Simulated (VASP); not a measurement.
# Si2W (I4/mmm) in VASP: a series of runs

Si2W is run at these levels: revPBE, PBE+D3(BJ), RPBE+D4; tasks: single point.

Program: VASP 6.6.1. These are calculated values, not measurements. Logs are shortened: lines on timing, memory, paths and dates and some standing lists are left out, and cuts for length are marked.

## 1. The cell of the first run

Symmetry: I4/mmm, No. 139, tetragonal system. The conventional cell has a = 3.250 Å, b = 3.250 Å, c = 7.904 Å, α = 90.00°, β = 90.00°, γ = 90.00°. Within 3.4 Å of Si (site symmetry 4mm) lie 9 Si at 2.61 to 3.25 Å and 5 W at 2.64 to 2.65 Å. W (site symmetry 4/mmm) has 10 Si at 2.64 to 2.65 Å and 4 W at 3.25 Å within 3.5 Å.

## 2. Single point, revPBE (13.92 Å³/atom)

INCAR

```
PREC = Accurate
ENCUT = 500
EDIFF = 1E-6
ISMEAR = 0
SIGMA = 0.05
LREAL = False
LASPH = True
NELM = 120
ALGO = Normal
ISIF = 2
LWAVE = False
LCHARG = True
GGA = RE
LELF = True
LVHAR = True
NBANDS = 18
GGA_COMPAT = False
```

KPOINTS

```
regular mesh
0
Gamma
  10 10 10
```

POSCAR

```
Si2W
1.0
   -1.6252100497      1.6252100497      3.9520395828
    1.6252100497     -1.6252100497      3.9520395828
    1.6252100497      1.6252100497     -3.9520395828
Si W
2 1
Direct
    0.3349175441      0.3349175441      0.0000000000
    0.6650824559      0.6650824559      0.0000000000
    0.0000000000      0.0000000000      0.0000000000
```

Potentials or basis: VASP PAW PBE potentials, release 64 (Si, W_sv).

On the command line:

```
> cat potpaw_PBE.64/Si/POTCAR potpaw_PBE.64/W_sv/POTCAR > POTCAR
> mpirun -np 1 vasp_std > vasp.out
```

OUTCAR:

```text
PREC = Accurate
   ENCUT = 500
   EDIFF = 1E-6
   ISMEAR = 0
   LREAL = False
   LASPH = True
   NELM = 120
   ISIF = 2
   GGA = RE

 ion  position               nearest neighbor table
   1  0.335  0.335  0.000-   2 2.61   3 2.64   3 2.64   3 2.64   3 2.64   3 2.65   2 2.66   2 2.66
                             2 2.66   2 2.66
   2  0.665  0.665  0.000-   1 2.61   3 2.64   3 2.64   3 2.64   3 2.64   3 2.65   1 2.66   1 2.66
                             1 2.66   1 2.66
   3  0.000  0.000  0.000-   2 2.64   2 2.64   1 2.64   1 2.64   2 2.64   2 2.64   1 2.64   1 2.64
                             1 2.65   2 2.65

  LATTYP: Found a body centered tetragonal cell.
 ALAT       =     3.2504200994
 C/A-ratio  =     2.4317100325

  Lattice vectors:

 A1 = (  -1.6252100497,   1.6252100497,   3.9520395828)
 A2 = (   1.6252100497,  -1.6252100497,   3.9520395828)
 A3 = (   1.6252100497,   1.6252100497,  -3.9520395828)

Analysis of symmetry for initial positions (statically):
=====================================================================
 Subroutine PRICEL returns:
 Original cell was already a primitive cell.

 Routine SETGRP: Setting up the symmetry group for a
 body centered tetragonal supercell.

 Subroutine GETGRP returns: Found 16 space group operations
 (whereof 16 operations were pure point group operations)
 out of a pool of 16 trial point group operations.

The static configuration has the point symmetry D_4h.

Analysis of symmetry for dynamics (positions and initial velocities):
=====================================================================
 Subroutine PRICEL returns:
 Original cell was already a primitive cell.

 Routine SETGRP: Setting up the symmetry group for a
 body centered tetragonal supercell.

 Subroutine GETGRP returns: Found 16 space group operations
 (whereof 16 operations were pure point group operations)
 out of a pool of 16 trial point group operations.

The dynamic configuration has the point symmetry D_4h.

 Subroutine INISYM returns: Found 16 space group operations
 (whereof 16 operations are pure point group operations),
 and found     1 'primitive' translations

----------------------------------------------------------------------------------------

                                     Primitive cell

  volume of cell :      41.7542

  direct lattice vectors                    reciprocal lattice vectors
    -1.625210050  1.625210050  3.952039583     0.000000000  0.307652540  0.126516951
     1.625210050 -1.625210050  3.952039583     0.307652540  0.000000000  0.126516951
     1.625210050  1.625210050 -3.952039583     0.307652540  0.307652540  0.000000000

  length of vectors
     4.571786552  4.571786552  4.571786552     0.332650905  0.332650905  0.435086395

  position of ions in fractional coordinates (direct lattice)
     0.334917544  0.334917544  0.000000000
     0.665082456  0.665082456  0.000000000
     0.000000000  0.000000000  0.000000000

  ion indices of the primitive-cell ions
   primitive index   ion index
                 1           1
                 2           2
                 3           3

----------------------------------------------------------------------------------------

 KPOINTS: regular mesh

Automatic generation of k-mesh.
 Grid dimensions read from file:
 generate k-points for:   10   10   10

 Generating k-lattice:

  Cartesian coordinates                     Fractional coordinates (reciprocal lattice)
     0.000000000  0.030765254  0.012651695     0.100000000  0.000000000  0.000000000
     0.030765254  0.000000000  0.012651695     0.000000000  0.100000000  0.000000000
     0.030765254  0.030765254  0.000000000     0.000000000  0.000000000  0.100000000

  Length of vectors
     0.033265090  0.033265090  0.043508639

  Shift w.r.t. Gamma in fractional coordinates (k-lattice)
     0.000000000  0.000000000  0.000000000

 Subroutine IBZKPT returns following result:
 ===========================================

 Found    102 irreducible k-points:

 Following reciprocal coordinates:
            Coordinates               Weight
  0.000000  0.000000  0.000000      1.000000
  0.100000 -0.000000  0.000000      8.000000
  0.200000 -0.000000  0.000000      8.000000
  0.300000  0.000000 -0.000000      8.000000
  0.400000  0.000000  0.000000      8.000000
  0.500000  0.000000  0.000000      4.000000
[... 16 lines left out ...]
  0.300000  0.300000 -0.000000      8.000000
  0.400000  0.300000  0.000000     16.000000
 [... further k-points ...]
   k-points           NKPTS =    102   k-points in BZ     NKDIM =    102   number of bands    NBANDS=     18
   number of dos      NEDOS =    301   number of ions     NIONS =      3
   total plane-waves  NPLWV =  46656
   dimension x,y,z NGX =    36 NGY =   36 NGZ =   36
   dimension x,y,z NGXF=    72 NGYF=   72 NGZF=   72
   ions per type =               2   1
   NGX,Y,Z   is equivalent  to a cutoff of  13.09, 13.09, 13.09 a.u.
   NGXF,Y,Z  is equivalent  to a cutoff of  26.18, 26.18, 26.18 a.u.
 SYSTEM =  unknown system
   PREC   = accura    normal or accurate (medium, high low for compatibility)
   ISTART =      0    job   : 0-new  1-cont  2-samecut
   ICHARG =      2    charge: 1-file 2-atom 10-const
   ISPIN  =      1    spin polarized calculation?
   LNONCOLLINEAR =      F non collinear calculations
   LSORBIT =      F    spin-orbit coupling
   LASPH  =      T    aspherical Exc in radial PAW
   ENCUT  =  500.0 eV  36.75 Ry    6.06 a.u.   8.34  8.34  8.34*2*pi/ulx,y,z
   NELM   =    120;   NELMIN=  2; NELMDL= -5     # of ELM steps
   EDIFF  = 0.1E-05   stopping-criterion for ELM
   LREAL  =      F    real-space projection
   EDIFFG = 0.1E-04   stopping-criterion for IOM
   NSW    =      0    number of steps for IOM
   IBRION =     -1    ionic relax: 0-MD 1-quasi-New 2-CG
   NFREE  =      0    steps in history (QN), initial steepest desc. (CG)
   ISIF   =      2    stress and relaxation
   ISYM   =      2    0-nonsym 1-usesym 2-fastsym
   POTIM  = 0.5000    time-step for ionic-motion
   TEBEG  =    0.0;   TEEND  =   0.0 temperature during run
   PSTRESS=    0.0 pullay stress
   NELECT =      22.0000    total number of electrons
   NUPDOWN=      -1.0000    fix difference up-down
   EMIN   =  10.00;   EMAX   =-10.00  energy-range for DOS
   EFERMI =   0.00;   METHOD = LEGACY
   ISMEAR =     0;   SIGMA  =   0.05  broadening in eV -4-tet -1-fermi 0-gaus
   EFERMI_NEDOS =   21; number of points for ismear=-14 and -15
   IALGO  =     38    algorithm
   IMIX   =      4    mixing-type and parameters
     AMIX     =   0.40;   BMIX     =  1.00
     AMIX_MAG =   1.60;   BMIX_MAG =  1.00
  volume/ion in A,a.u.               =      13.92        93.92
  Fermi-wavevector in a.u.,A,eV,Ry     =   1.322256  2.498702 23.787904  1.748362
  Thomas-Fermi vector in A             =   2.451951
   LORBIT       =      0    0 simple, 1 ext, 2 COOP (PROOUT), +10 PAW based schemes
   GGA     = RE    functional components
   LHFCALC =     F    Hartree Fock is set to
   AEXX    =    0.0000 exact exchange contribution
   IVDW    =     0    specifies the selected vdW correction
   LEPSILON=     F    determine dielectric tensor
   LRPA    =     F    only Hartree local field effects (RPA)
 non-spin polarized calculation
 Gauss-broadening in eV      SIGMA  =   0.05
  energy-cutoff  :      500.00
  volume of cell :       41.75
 maximum number of plane-waves:      1075
 NGX is ok and might be reduce to    36

 number of electron      22.0000001 magnetization

 Free energy of the ion-electron system (eV)
  ---------------------------------------------------
  ext. energy  EPLUGINS =         0.00000000
  ---------------------------------------------------
  free energy    TOTEN  =       -23.89208945 eV

  energy without entropy =      -23.89158727  energy(sigma->0) =      -23.89183836

 E-fermi :  11.5556     XC(G=0): -12.3552

 val. band max:       11.5416308787   @ k =  -0.2000  -0.3000   0.2000
 cond. band min:      11.6030531152   @ k =   0.5000   0.5000   0.3000
 fundamental gap:      0.0614222365
 Fermi energy:        11.5556331281

 k-point     1 :       0.0000    0.0000    0.0000
  band No.  band energies     occupation
      1     -62.3642      2.00000
      2     -26.5931      2.00000
      3     -26.5880      2.00000
      4     -26.5880      2.00000
      5      -2.2444      2.00000
      6       4.9161      2.00000
[... 10 lines left out ...]
     17      17.0748      0.00000
     18      17.0748      0.00000

 k-point     2 :       0.1000   -0.0000    0.0000
  band No.  band energies     occupation
      1     -62.3635      2.00000
      2     -26.6063      2.00000
      3     -26.5918      2.00000
      4     -26.5863      2.00000
      5      -2.0595      2.00000
      6       4.9142      2.00000
[... 10 lines left out ...]
     17      17.1098      0.00000
     18      17.7239      0.00000

 k-point     3 :       0.2000   -0.0000    0.0000
  band No.  band energies     occupation
      1     -62.3620      2.00000
      2     -26.6539      2.00000
      3     -26.5882      2.00000
      4     -26.5820      2.00000
      5      -1.5171      2.00000
      6       4.7917      2.00000
[... 10 lines left out ...]
     17      17.7173      0.00000
     18      19.1650      0.00000

 k-point     4 :       0.3000    0.0000   -0.0000
  band No.  band energies     occupation
      1     -62.3600      2.00000
      2     -26.7122      2.00000
      3     -26.5838      2.00000
      4     -26.5766      2.00000
      5      -0.6536      2.00000
      6       4.1903      2.00000
[... 375 lines left out ...]
      4     -26.5810      2.00000
      5      -1.0383      2.00000
      6       5.7866      2.00000
[... 10 lines left out ...]
     17      18.1484      0.00000
     18      18.7622      0.00000

 k-point    23 :       0.3000    0.3000   -0.0000
  band No.  band energies     occupation
      1     -62.3559      2.00000
      2     -26.6990      2.00000
      3     -26.6950      2.00000
      4     -26.5738      2.00000
      5       1.0467      2.00000
      6       3.4993      2.00000
[... 10 lines left out ...]
     17      18.1485      0.00000
     18      19.7514      0.00000

 k-point    24 :       0.4000    0.3000    0.0000
  band No.  band energies     occupation
      1     -62.3544      2.00000
      2     -26.7422      2.00000
      3     -26.6911      2.00000
      4     -26.5688      2.00000
      5       1.9676      2.00000
      6       3.0448      2.00000
[... 10 lines left out ...]
     17      18.6082      0.00000
     18      20.2824      0.00000

 [... further k-points ...]

------------------------ aborting loop because EDIFF is reached ----------------------------------------

  FORCE on cell =-STRESS in cart. coord.  units (eV):
  Direction    XX          YY          ZZ          XY          YZ          ZX
  --------------------------------------------------------------------------------------
  -------------------------------------------------------------------------------------
  Total       -0.5026412     -0.5026412     -0.5270892      0.0000000      0.0000000      0.0000000
  in kB      -19.2871638    -19.2871638    -20.2252753      0.0000000      0.0000000      0.0000000
  external PRESSURE =     -19.5998676 kB  Pullay stress =       0.0000000 kB

 VOLUME and BASIS-vectors are now :
 -----------------------------------------------------------------------------
  energy-cutoff  :      500.00
  volume of cell :       41.75
      direct lattice vectors                 reciprocal lattice vectors
    -1.625210050  1.625210050  3.952039583     0.000000000  0.307652540  0.126516951
     1.625210050 -1.625210050  3.952039583     0.307652540  0.000000000  0.126516951
     1.625210050  1.625210050 -3.952039583     0.307652540  0.307652540  0.000000000

 POSITION                                       TOTAL-FORCE (eV/Angst)
 -----------------------------------------------------------------------------------
      0.00000      0.00000      2.64721         0.000000      0.000000      0.002792
      0.00000      0.00000      5.25686        -0.000000     -0.000000     -0.002792
      0.00000      0.00000      0.00000        -0.000000     -0.000000      0.000000
 -----------------------------------------------------------------------------------
    total drift:                               -0.000000     -0.000000      0.000000

  FREE ENERGIE OF THE ION-ELECTRON SYSTEM (eV)
  ---------------------------------------------------
  free  energy   TOTEN  =       -23.8920894531 eV

  energy  without entropy=      -23.8915872740  energy(sigma->0) =      -23.89183836
```

It took 1.8 min on 1 thread of Intel Xeon 8481C, shared host; peak memory 0.24 GiB.

Results:

| Property | Result |
| --- | --- |
| Free energy | -23.8921 eV |
| Pressure | -2.0 GPa |
| Band gap on the k mesh | zero (bands 11 and 12 overlap by 1.24 eV) |

Forces in eV/Å, atoms in the order of the input:
```
Si   0.000  0.000  0.003
Si   0.000  0.000 -0.003
W    0.000  0.000  0.000
```

Caveat: the PAW data sets were made with another functional, which shifts forces and pressure a little; spin-orbit coupling is left out, which moves the levels of the heavy elements.

## 3. Single point, PBE+D3(BJ) (13.59 Å³/atom)

This run uses another cell than the first one, of 13.59 Å³/atom.

INCAR

```
ALGO = Normal
EDIFF = 1E-6
ENCUT = 500
GGA = PE
GGA_COMPAT = F
ISIF = 2
ISMEAR = 0
IVDW = 12
LASPH = T
LCHARG = T
LELF = T
LREAL = F
LVHAR = T
LWAVE = F
NBANDS = 18
NELM = 120
PREC = Accurate
SIGMA = 0.05
```

KPOINTS

```
k-points
0
Gamma
  10 10 10
```

POSCAR

```
Si2W
1.0
   -1.6108241036      1.6108241036      3.9287484660
    1.6108241036     -1.6108241036      3.9287484660
    1.6108241036      1.6108241036     -3.9287484660
Si W
2 1
Direct
    0.3343501737      0.3343501737      0.0000000000
    0.6656498263      0.6656498263      0.0000000000
    0.0000000000      0.0000000000      0.0000000000
```

Potentials or basis: VASP PAW PBE potentials, release 64 (Si, W_sv).

On the command line:

```
> cat potpaw_PBE.64/Si/POTCAR potpaw_PBE.64/W_sv/POTCAR > POTCAR
> mpirun -np 1 vasp_std > vasp.out
```

OUTCAR:

```text
EDIFF = 1E-6
   ENCUT = 500
   GGA = PE
   ISIF = 2
   ISMEAR = 0
   IVDW = 12
   LASPH = T
   LREAL = F
   NELM = 120
   PREC = Accurate
 IVDW          = 12

 ion  position               nearest neighbor table
   1  0.334  0.334  0.000-   2 2.60   3 2.62   3 2.62   3 2.62   3 2.62   3 2.63   2 2.64   2 2.64
                             2 2.64   2 2.64
   2  0.666  0.666  0.000-   1 2.60   3 2.62   3 2.62   3 2.62   3 2.62   3 2.63   1 2.64   1 2.64
                             1 2.64   1 2.64
   3  0.000  0.000  0.000-   2 2.62   2 2.62   2 2.62   1 2.62   2 2.62   1 2.62   1 2.62   1 2.62
                             1 2.63   2 2.63

  LATTYP: Found a body centered tetragonal cell.
 ALAT       =     3.2216482072
 C/A-ratio  =     2.4389680147

  Lattice vectors:

 A1 = (  -1.6108241036,   1.6108241036,   3.9287484660)
 A2 = (   1.6108241036,  -1.6108241036,   3.9287484660)
 A3 = (   1.6108241036,   1.6108241036,  -3.9287484660)

Analysis of symmetry for initial positions (statically):
=====================================================================
 Subroutine PRICEL returns:
 Original cell was already a primitive cell.

[... 173 lines left out ...]

 val. band max:       11.8476167848   @ k =   0.5000   0.5000   0.3000
 cond. band min:      11.8719560594   @ k =  -0.4000   0.4000   0.4000
 fundamental gap:      0.0243392746
 Fermi energy:        11.8482959295

 k-point     1 :       0.0000    0.0000    0.0000
  band No.  band energies     occupation
      1     -62.0224      2.00000
      2     -26.2816      2.00000
      3     -26.2557      2.00000
      4     -26.2557      2.00000
      5      -2.1715      2.00000
      6       5.0484      2.00000
[... 481 lines left out ...]
      5       2.1218      2.00000
      6       3.2016      2.00000
[... 10 lines left out ...]
     17      19.0837      0.00000
     18      20.7450      0.00000

 [... further k-points ...]

------------------------ aborting loop because EDIFF is reached ----------------------------------------

 Edisp (eV)   -1.70200

 E8    (eV) :    -0.7683

  FORCE on cell =-STRESS in cart. coord.  units (eV):
  Direction    XX          YY          ZZ          XY          YZ          ZX
  --------------------------------------------------------------------------------------
  -------------------------------------------------------------------------------------
  Total      -1.37071    -1.37071    -1.52124     0.00000    -0.00000     0.00000
  in kB     -53.85725   -53.85725   -59.77215     0.00000    -0.00000     0.00000
  external pressure =      -55.83 kB  Pullay stress =        0.00 kB

 VOLUME and BASIS-vectors are now :
 -----------------------------------------------------------------------------
  energy-cutoff  :      500.00
  volume of cell :       40.78
      direct lattice vectors                 reciprocal lattice vectors
    -1.610824104  1.610824104  3.928748466     0.000000000  0.310400123  0.127266992
     1.610824104 -1.610824104  3.928748466     0.310400123  0.000000000  0.127266992
     1.610824104  1.610824104 -3.928748466     0.310400123  0.310400123  0.000000000

 POSITION                                       TOTAL-FORCE (eV/Angst)
 -----------------------------------------------------------------------------------
      0.00000      0.00000      2.62716        -0.000000     -0.000000      0.055569
      0.00000      0.00000      5.23034         0.000000      0.000000     -0.055569
      0.00000      0.00000      0.00000        -0.000000     -0.000000     -0.000000
 -----------------------------------------------------------------------------------
    total drift:                                0.000000     -0.000000      0.000000

  FREE ENERGIE OF THE ION-ELECTRON SYSTEM (eV)
  ---------------------------------------------------
  free  energy   TOTEN  =       -26.5123893115 eV

  energy  without entropy=      -26.5116014821  energy(sigma->0) =      -26.51199540
```

OSZICAR:

```text
N       E                     dE             d eps       ncg     rms          rms(c)
DAV:   1     0.125053573992E+03    0.12505E+03   -0.10588E+04  3672   0.119E+03
DAV:   2    -0.211887427817E+02   -0.14624E+03   -0.14267E+03  4192   0.313E+02
DAV:   3    -0.256441560708E+02   -0.44554E+01   -0.43928E+01  4552   0.487E+01
DAV:   4    -0.256840619964E+02   -0.39906E-01   -0.39838E-01  4304   0.483E+00
DAV:   5    -0.256844822347E+02   -0.42024E-03   -0.42020E-03  4380   0.538E-01    0.249E+01
DAV:   6    -0.249164594419E+02    0.76802E+00   -0.36426E+00  3938   0.134E+01    0.850E+00
DAV:   7    -0.248342400315E+02    0.82219E-01   -0.26894E-01  3942   0.286E+00    0.461E+00
DAV:   8    -0.248109002278E+02    0.23340E-01   -0.48239E-02  4136   0.173E+00    0.336E-01
DAV:   9    -0.248104837193E+02    0.41651E-03   -0.11380E-03  4244   0.268E-01    0.201E-01
DAV:  10    -0.248103934948E+02    0.90224E-04   -0.29190E-04  4326   0.147E-01    0.405E-02
DAV:  11    -0.248103869039E+02    0.65908E-05   -0.40744E-05  4220   0.460E-02    0.182E-02
DAV:  12    -0.248103872342E+02   -0.33023E-06   -0.17212E-06  2984   0.892E-03
   1 F= -.26512389E+02 E0= -.26511995E+02  d E =-.787829E-03
```

Wall time 95 s (1 thread of Intel Xeon 8481C, shared host); peak memory 0.25 GiB.

Results:

```
Free energy                : -26.5124 eV
Pressure                   : -5.6 GPa
Largest force              : 0.056 eV/Å
Band gap on the k mesh     : zero (bands 11 and 12 overlap by 1.31 eV)
Dispersion energy per atom : -0.567 eV
```

Forces in eV/Å, atoms in the order of the input:
```
Si   0.000  0.000  0.056
Si   0.000  0.000 -0.056
W    0.000  0.000  0.000
```

Caveat: three body term missing; the cell stands under tension; spin-orbit coupling is left out, which moves the levels of the heavy elements.

(Part 1 of 2 ends here.)

The gap in the log of VASP goes by the Fermi energy; the results here count the filled bands.